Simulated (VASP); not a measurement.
Runs of VASP 6.6.1 on Ga. The structure is that of space group Cmce (No. 64), or close to it. The cells are those of the table. 

```csv
task,cell,cutoff (eV),gap on the mesh (eV),pressure (GPa),largest force (eV/Å)
electric field gradients,"a = 4.483, b = 4.483, c = 4.517 Å, angles 90.0, 90.0, 118.9°, 4 atoms",400,none,0.8,0.39
single point,"a = 4.348, b = 4.348, c = 4.424 Å, angles 90.0, 90.0, 118.9°, 4 atoms",520,none,6.8,0.48
electric field gradients,"a = 4.458, b = 4.419, c = 4.517 Å, angles 90.8, 89.8, 118.9°, 4 atoms",400,none,2.0,0.46
electric field gradients,"a = 4.349, b = 4.349, c = 4.517 Å, angles 90.0, 90.0, 118.9°, 4 atoms",400,none,(a),0.55
single point,"a = 4.408, b = 4.408, c = 4.486 Å, angles 90.0, 90.0, 118.9°, 4 atoms",520,none,(b),0.45
```

Alike in all rows: level PBE; potentials or basis VASP PAW PBE potentials, release 64 (Ga_d); no spin polarisation; k mesh 9 × 9 × 8; smearing fermi-dirac 0.05 eV.

Estimate the missing entries.

(a) 4.8; (b) 3.7.

Caveats: the cell stands under pressure (at least some runs); the stress differs along the axes, from 3 to 8 GPa (at least some runs).

A k mesh can miss the band edges, and the runs leave out spin-orbit coupling on Ga.

A gap of «none» marks levels without a gap at the run's occupations.

Time and hardware: 5 timed runs behind this (inputs of 4 atoms) took 2.5 to 18 min of wall time each (median 3.8 min), on one MPI rank of various AMD EPYC and Intel Xeon processors. Launch command: `mpirun -np 1 vasp_std > vasp.out`. The hosts were shared with other jobs.
